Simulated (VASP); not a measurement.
## LaB4: single point with PBE

Crystal: LaB4.

```
La B
1.0
     7.31966    0.00000    0.00000
     0.00000    7.31966    0.00000
     0.00000    0.00000    4.18758
La B
4 16
Direct
  0.68377 0.18377 0.00000
  0.81623 0.68377 0.00000
  0.18377 0.31623 0.00000
  0.31623 0.81623 0.00000
  0.46122 0.32712 0.50000
  0.53878 0.67288 0.50000
  0.32712 0.53878 0.50000
  0.67288 0.46122 0.50000
  0.00000 0.00000 0.20640
  0.50000 0.50000 0.79360
  0.00000 0.00000 0.79360
  0.50000 0.50000 0.20640
  0.08881 0.58881 0.50000
  0.41119 0.08881 0.50000
  0.58881 0.91119 0.50000
  0.91119 0.41119 0.50000
  0.17288 0.03878 0.50000
  0.96122 0.17288 0.50000
  0.03878 0.82712 0.50000
  0.82712 0.96122 0.50000
```

```
Program                : VASP 6.6.1
Task                   : single point
Functional             : PBE
Potentials or basis    : VASP PAW PBE potentials, release 64 (La, B)
Cutoff                 : 520 eV
k mesh                 : 4 × 4 × 4
Occupations            : gaussian, width 0.1 eV
Spin                   : no spin polarisation
Dipole correction      : no
Further INCAR settings : LREAL = Auto; ALGO = Fast; EDIFF = 1e-06; NBANDS = 62
```

| Property | Result |
| --- | --- |
| Pressure | -0.5 GPa |
| Largest force | 0.219 eV/Å |
| Band gap on the k mesh | zero (bands 46 and 47 overlap by 0.52 eV) |

Forces in eV/Å, atoms in the order of the input:
```
La  -0.047 -0.047  0.000
La   0.047 -0.047  0.000
La  -0.047  0.047  0.000
La   0.047  0.047  0.000
B   -0.024 -0.116  0.000
B    0.024  0.116  0.000
B   -0.116  0.024  0.000
B    0.116 -0.024  0.000
B    0.000  0.000 -0.219
B    0.000  0.000  0.219
B    0.000  0.000  0.219
B    0.000  0.000 -0.219
B   -0.036 -0.036  0.000
B    0.036 -0.036  0.000
B   -0.036  0.036  0.000
B    0.036  0.036  0.000
B    0.116  0.024  0.000
B   -0.024  0.116  0.000
B    0.024 -0.116  0.000
B   -0.116 -0.024  0.000
```

Stress tensor (GPa, compression positive):
```
-0.45  0.00  0.00
 0.00 -0.45  0.00
 0.00  0.00 -0.65
```

Levels at points of the mesh, in eV from the Fermi level:
| k point | band 44 | band 45 | band 46 | band 47 | band 48 | band 49 |
| --- | --- | --- | --- | --- | --- | --- |
| (0.00, 0.00, 0.00) | -1.10 | -1.10 | -0.63 | -0.35 | 1.28 | 1.28 |
| (0.50, 0.00, 0.00) | -1.26 | -0.70 | -0.70 | 0.05 | 0.05 | 1.05 |
| (0.50, 0.50, 0.00) | -0.72 | -0.37 | -0.37 | -0.36 | -0.36 | 1.15 |
| (0.00, 0.00, 0.50) | -1.13 | -0.47 | -0.40 | -0.40 | 0.90 | 1.63 |
| (0.50, 0.00, 0.50) | -1.43 | -1.16 | -1.16 | 1.75 | 1.75 | 1.77 |
| (0.50, 0.50, 0.50) | -1.53 | -1.13 | -1.13 | 1.97 | 1.97 | 2.10 |

It took 19 min on 1 thread of Intel(R) Xeon(R) 6975P-C (Granite Rapids), with other jobs on the host, peak memory 0.4 GiB.

Caveat: the k points lie up to 0.38 Å⁻¹ apart, too coarse for converged energies and pressures of a metal; spin-orbit coupling is left out, which moves the levels of the heavy elements.
